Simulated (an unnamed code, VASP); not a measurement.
**Ca in VASP and in the unnamed code**

```
CELL_PARAMETERS angstrom
0.00000 2.67145 2.67145
2.67145 0.00000 2.67145
2.67145 2.67145 0.00000
ATOMIC_POSITIONS crystal
Ca 0.00000 0.00000 0.00000
```

Alike in both runs: task single point; functional LDA; k mesh 10 × 10 × 10; occupations fermi-dirac, width 0.1 eV; no spin polarisation.

|  | VASP | unnamed code |
| --- | --- | --- |
| version | VASP 6.6.1 | unnamed code |
| potentials or method | VASP PAW LDA potentials, release 64 (Ca_sv), cutoff 520 eV | plane waves (420 eV) with PAW, scalar-relativistic |
| valence electrons in the cell | 10 | 10 |

|  | VASP | unnamed code | unnamed code less VASP |
| --- | --- | --- | --- |
| pressure (GPa) | 0.0 | 0.0 | 0.00 |

LDA's correlation is that of Perdew and Zunger in VASP and of Perdew and Wang (1992) in the unnamed code.

Cost of the runs:

|  | VASP | unnamed code |
| --- | --- | --- |
| wall time | not given | 0.31 s |
| run on | 1 core | 2 threads |
| processor | Intel Xeon 6975P-C (Granite Rapids) | Intel Xeon 6975P-C (Granite Rapids) |
| launch command | `mpirun -np 1 vasp_std > vasp.out` | `dft run input.yaml --threads 2 --pin off --max-ram 5120MiB --backend cpu --events-out ev --progress --plain --runs-dir out` |

Each time is that of a single run on a shared host, so it is rough. A run may also have computed things that aren't shown. The unnamed code was a development build. These times show the scale of the cost.
